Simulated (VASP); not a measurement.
Crystal: PtSe2.

```
CELL_PARAMETERS angstrom
2.69247 -3.78234 0.00000
2.69247 3.78234 0.00000
0.00000 0.00000 3.67974
ATOMIC_POSITIONS crystal
Pt 0.00000 0.00000 0.42064
Se 0.50000 0.00000 0.65767
Se 0.00000 0.50000 0.65767
```

The cell was generated, and may not be a known phase.

* Program: VASP 6.6.1
* Task: relaxation of cell and atoms
* Functional: PBE
* Potentials or basis: VASP PAW PBE potentials, release 64 (Pt, Se)
* Cutoff: 600 eV
* k mesh: 4 × 4 × 6
* Occupations: gaussian, width 0.1 eV
* Spin: no spin polarisation

At the start: pressure 0.2 GPa; volume 24.98 Å³/atom.

Task: Where does the relaxation end?

Result: Over 11 steps the energy falls by 6.1 meV/atom and the volume is 25.02 Å³/atom (+0.2 %); space group Cmm2 (No. 35, to 0.1 Å) before and after.

The path:
| step | energy change (eV) | largest force (eV/Å) | pressure (GPa) | volume (Å³) |
| --- | --- | --- | --- | --- |
| 1 | 0.0000 | 0.2577 | 0.22 | 74.95 |
| 2 | -0.0063 | 0.1626 | -0.22 | 75.31 |
| 3 | -0.0108 | 0.0797 | -1.09 | 76.01 |
| 4 | -0.0130 | 0.0955 | -0.95 | 75.87 |
| 5 | -0.0155 | 0.1290 | -0.66 | 75.62 |
| 6 | -0.0158 | 0.1466 | -0.53 | 75.49 |
| 7 | -0.0170 | 0.0929 | -0.30 | 75.31 |
| 8 | -0.0179 | 0.0007 | 0.08 | 75.00 |
| 9 | -0.0179 | 0.0123 | 0.14 | 74.96 |
| 10 | -0.0181 | 0.0149 | 0.06 | 75.00 |
| 11 | -0.0182 | 0.0183 | -0.05 | 75.06 |

Final structure:
```
CELL_PARAMETERS angstrom
2.71234 -3.69581 0.00000
2.71234 3.69581 0.00000
0.00000 0.00000 3.74401
ATOMIC_POSITIONS crystal
Pt 0.00000 0.00000 0.40856
Se 0.50000 0.00000 0.66371
Se 0.00000 0.50000 0.66371
```

Run time: the PBE cell relaxation behind this (3 atoms in its input) took 2.1 min (wall time) on one MPI rank of Intel Xeon 6975P-C (Granite Rapids). Command: `mpirun -np 1 vasp_std > vasp.out`. The host was shared with other jobs, which can slow a run.
